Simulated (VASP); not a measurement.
# CsI (P1) in VASP: single point with PBEsol

Aim: the single point of CsI with PBEsol.

Everything below comes from runs of VASP 6.6.1. Logs are shortened: lines on timing, memory, paths and dates and some standing lists are left out, and cuts for length are marked.

## 1. The cell of the first run

The typed cell holds 2 atoms: a = 4.479 Å, b = 4.478 Å, c = 4.536 Å, α = 90.09°, β = 87.68°, γ = 90.03°.

## 2. Single point, PBEsol (atoms moved at random and the cell strained at random)

Input file INCAR:

```
SYSTEM = CsI
  PREC = Accurate
  ENCUT = 500
  EDIFF = 1E-6
  ISMEAR = 0
  SIGMA = 0.02
  LREAL = .FALSE.
  LASPH = .TRUE.
  NELM = 120
  ALGO = Normal
  ISIF = 2
  LWAVE = .FALSE.
  LCHARG = .FALSE.
  GGA = PS
  NBANDS = 15
  GGA_COMPAT = .FALSE.
```

Input file KPOINTS:

```
Automatic mesh
0
G
  6 6 6
  0 0 0
```

Input file POSCAR:

```
CsI
1.0
    4.4780603530     -0.0009590070      0.0913340000
   -0.0009590070      4.4781973540     -0.0034706920
    0.0913340000     -0.0034706920      4.5348244340
Cs I
1 1
Direct
   -0.0073138152      0.0107780235     -0.0017233451
    0.5073138152      0.4892219765      0.5017233451
```

Potentials or basis: VASP PAW PBE potentials, release 64 (Cs_sv, I).

The run is started by

```bash
$ cat potpaw_PBE.64/Cs_sv/POTCAR potpaw_PBE.64/I/POTCAR > POTCAR
$ mpirun -np 1 vasp_std > vasp.out
```

OUTCAR:

```text
SYSTEM = CsI
   PREC = Accurate
   ENCUT = 500
   EDIFF = 1E-6
   ISMEAR = 0
   LREAL = .FALSE.
   LASPH = .TRUE.
   NELM = 120
   ISIF = 2
   GGA = PS

 ion  position               nearest neighbor table
   1  0.993  0.011  0.998-
   2  0.507  0.489  0.502-

  LATTYP: Found a triclinic cell.
 ALAT       =     4.5357454285
 B/A-ratio  =     0.9874874700
 C/A-ratio  =     0.9873126418
 COS(alpha) =     0.0004440217
 COS(beta)  =     0.0015443609
 COS(gamma) =     0.0405199702

  Lattice vectors:

 A1 = (  -0.0913340000,   0.0034706920,  -4.5348244340)
 A2 = (  -4.4780603530,   0.0009590070,  -0.0913340000)
 A3 = (  -0.0009590070,   4.4781973540,  -0.0034706920)

Analysis of symmetry for initial positions (statically):
=====================================================================
 Subroutine PRICEL returns:
 Original cell was already a primitive cell.

 Routine SETGRP: Setting up the symmetry group for a
 triclinic supercell.

 Subroutine GETGRP returns: Found  1 space group operations
 (whereof  1 operations were pure point group operations)
 out of a pool of  2 trial point group operations.

The static configuration has the point symmetry C_1 .

Analysis of symmetry for dynamics (positions and initial velocities):
=====================================================================
 Subroutine PRICEL returns:
 Original cell was already a primitive cell.

 Routine SETGRP: Setting up the symmetry group for a
 triclinic supercell.

 Subroutine GETGRP returns: Found  1 space group operations
 (whereof  1 operations were pure point group operations)
 out of a pool of  2 trial point group operations.

The dynamic configuration has the point symmetry C_1 .

 Subroutine INISYM returns: Found  1 space group operations
 (whereof  1 operations are pure point group operations),
 and found     1 'primitive' translations

----------------------------------------------------------------------------------------

                                     Primitive cell

  volume of cell :      90.9023

  direct lattice vectors                    reciprocal lattice vectors
     4.478060353 -0.000959007  0.091334000     0.223402749  0.000044355 -0.004499427
    -0.000959007  4.478197354 -0.003470692     0.000044355  0.223304279  0.000170011
     0.091334000 -0.003470692  4.534824434    -0.004499427  0.000170011  0.220606455

  length of vectors
[... 90 lines left out ...]
   POTIM  = 0.5000    time-step for ionic-motion
   TEBEG  =    0.0;   TEEND  =   0.0 temperature during run
   PSTRESS=    0.0 pullay stress
   NELECT =      16.0000    total number of electrons
   NUPDOWN=      -1.0000    fix difference up-down
   EMIN   =  10.00;   EMAX   =-10.00  energy-range for DOS
   EFERMI =   0.00;   METHOD = LEGACY
   ISMEAR =     0;   SIGMA  =   0.02  broadening in eV -4-tet -1-fermi 0-gaus
   EFERMI_NEDOS =   21; number of points for ismear=-14 and -15
   IALGO  =     38    algorithm
   IMIX   =      4    mixing-type and parameters
     AMIX     =   0.40;   BMIX     =  1.00
     AMIX_MAG =   1.60;   BMIX_MAG =  1.00
  volume/ion in A,a.u.               =      45.45       306.72
  Fermi-wavevector in a.u.,A,eV,Ry     =   0.917466  1.733759 11.452614  0.841743
  Thomas-Fermi vector in A             =   2.042438
   LORBIT       =      0    0 simple, 1 ext, 2 COOP (PROOUT), +10 PAW based schemes
   GGA     = PS    functional components
   LHFCALC =     F    Hartree Fock is set to
   AEXX    =    0.0000 exact exchange contribution
   IVDW    =     0    specifies the selected vdW correction
   LEPSILON=     F    determine dielectric tensor
   LRPA    =     F    only Hartree local field effects (RPA)
 non-spin polarized calculation
 Gauss-broadening in eV      SIGMA  =   0.02
  energy-cutoff  :      500.00
  volume of cell :       90.90
 maximum number of plane-waves:      2324
 NGX is ok and might be reduce to    36
   NGX = 17   NGY = 17   NGZ = 17

 number of electron      16.0000001 magnetization

 Free energy of the ion-electron system (eV)
  ---------------------------------------------------
  ext. energy  EPLUGINS =         0.00000000
  ---------------------------------------------------
  free energy    TOTEN  =        -5.76405447 eV

  energy without entropy =       -5.76405447  energy(sigma->0) =       -5.76405447

 E-fermi :   1.1403     XC(G=0):  -8.1541

 val. band max:        0.9950462002   @ k =   0.5000  -0.0000   0.5000
 cond. band min:       4.8264970861   @ k =   0.0000   0.0000   0.0000
 fundamental gap:      3.8314508859
 Fermi energy:         1.1403126965

 k-point     1 :       0.0000    0.0000    0.0000
  band No.  band energies     occupation
      1     -19.3208      2.00000
      2      -9.7911      2.00000
      3      -6.0220      2.00000
      4      -5.9917      2.00000
      5      -5.9843      2.00000
      6       0.8602      2.00000
      7       0.9100      2.00000
      8       0.9186      2.00000
      9       4.8265      0.00000
     10       4.9813      0.00000
     11       5.0168      0.00000
     12       8.7056      0.00000
     13       8.7539      0.00000
     14       8.9927      0.00000
[... 401 lines left out ...]
      2      -9.7657      2.00000
      3      -6.2255      2.00000
      4      -6.0565      2.00000
      5      -5.9025      2.00000
      6      -0.5405      2.00000
      7       0.4797      2.00000
      8       0.7971      2.00000
      9       6.0756      0.00000
     10       6.8976      0.00000
     11       7.6312      0.00000
     12       8.2173      0.00000
     13       8.3271      0.00000
     14       8.4505      0.00000
     15       9.6424      0.00000

 [... further k-points ...]

------------------------ aborting loop because EDIFF is reached ----------------------------------------

  FORCE on cell =-STRESS in cart. coord.  units (eV):
  Direction    XX          YY          ZZ          XY          YZ          ZX
  --------------------------------------------------------------------------------------
  -------------------------------------------------------------------------------------
  Total        0.1768605      0.1758644      0.0545870     -0.0287704      0.0050400     -0.1802459
  in kB        3.1172128      3.0996570      0.9621104     -0.5070853      0.0888316     -3.1768823
  external PRESSURE =       2.3929934 kB  Pullay stress =       0.0000000 kB

 VOLUME and BASIS-vectors are now :
 -----------------------------------------------------------------------------
  energy-cutoff  :      500.00
  volume of cell :       90.90
      direct lattice vectors                 reciprocal lattice vectors
     4.478060353 -0.000959007  0.091334000     0.223402749  0.000044355 -0.004499427
    -0.000959007  4.478197354 -0.003470692     0.000044355  0.223304279  0.000170011
     0.091334000 -0.003470692  4.534824434    -0.004499427  0.000170011  0.220606455

 POSITION                                       TOTAL-FORCE (eV/Angst)
 -----------------------------------------------------------------------------------
      4.53647      0.04385      4.61764         0.055004     -0.086366     -0.000848
      2.31714      2.18860      2.31986        -0.055004      0.086366      0.000848
 -----------------------------------------------------------------------------------
    total drift:                               -0.000012     -0.000174     -0.000006

  FREE ENERGIE OF THE ION-ELECTRON SYSTEM (eV)
  ---------------------------------------------------
  free  energy   TOTEN  =        -5.7640544670 eV

  energy  without entropy=       -5.7640544670  energy(sigma->0) =       -5.76405447
```

OSZICAR:

```text
N       E                     dE             d eps       ncg     rms          rms(c)
DAV:   1     0.834953103628E+02    0.83495E+02   -0.60603E+03  3360   0.859E+02
DAV:   2     0.116549752954E+01   -0.82330E+02   -0.75192E+02  4845   0.140E+02
DAV:   3    -0.580296008195E+01   -0.69685E+01   -0.69410E+01  4368   0.450E+01
DAV:   4    -0.589267612656E+01   -0.89716E-01   -0.89708E-01  4450   0.625E+00
DAV:   5    -0.589350344181E+01   -0.82732E-03   -0.82731E-03  4540   0.558E-01    0.143E+00
DAV:   6    -0.578515943247E+01    0.10834E+00   -0.81645E-02  4242   0.150E+00    0.951E-01
DAV:   7    -0.576191815319E+01    0.23241E-01   -0.79690E-02  4340   0.142E+00    0.503E-01
DAV:   8    -0.576423037419E+01   -0.23122E-02   -0.10482E-02  3689   0.539E-01    0.878E-02
DAV:   9    -0.576401363127E+01    0.21674E-03   -0.48171E-04  4823   0.124E-01    0.470E-02
DAV:  10    -0.576405835766E+01   -0.44726E-04   -0.17900E-04  3647   0.649E-02    0.340E-02
DAV:  11    -0.576405403232E+01    0.43253E-05   -0.20135E-05  4305   0.209E-02    0.129E-02
DAV:  12    -0.576405446698E+01   -0.43466E-06   -0.27365E-06  3927   0.102E-02
   1 F= -.57640545E+01 E0= -.57640545E+01  d E =-.102835E-26
```

stdout:

```text
POSCAR found type information on POSCAR CsI
 POSCAR found :  2 types and       2 ions
 scaLAPACK will be used
 -----------------------------------------------------------------------------
|                                                                             |
|                                                                             |
|     You enforced a specific xc type in the INCAR file but a different       |
|     I HOPE YOU KNOW WHAT YOU ARE DOING!                                     |
|                                                                             |
 -----------------------------------------------------------------------------

 LDA part: xc-table for (Slater+PW92), standard interpolation
 POSCAR, INCAR and KPOINTS ok, starting setup
 FFT: planning ... GRIDC
 FFT: planning ... GRID_SOFT
 FFT: planning ... GRID
 WAVECAR not read
 entering main loop
```

Wall time 3 min (1 thread of Intel Xeon 8259CL, shared host); peak memory 0.3 GiB.

Results:

```yaml
Free_energy: -5.7641 eV
Pressure: 0.2 GPa
Largest_force: 0.102 eV/Å
Band_gap_on_the_k_mesh: 3.83 eV (least direct gap 3.91 eV)
```

Forces in eV/Å, atoms in the order of the input:
```
Cs   0.055 -0.086 -0.001
I   -0.055  0.086  0.001
```

Caveat: the cell differs from its parent crystal (atoms moved at random and the cell strained at random); the PAW data sets were made with another functional, which shifts forces and pressure a little; spin-orbit coupling is left out, which moves the levels of the heavy elements.
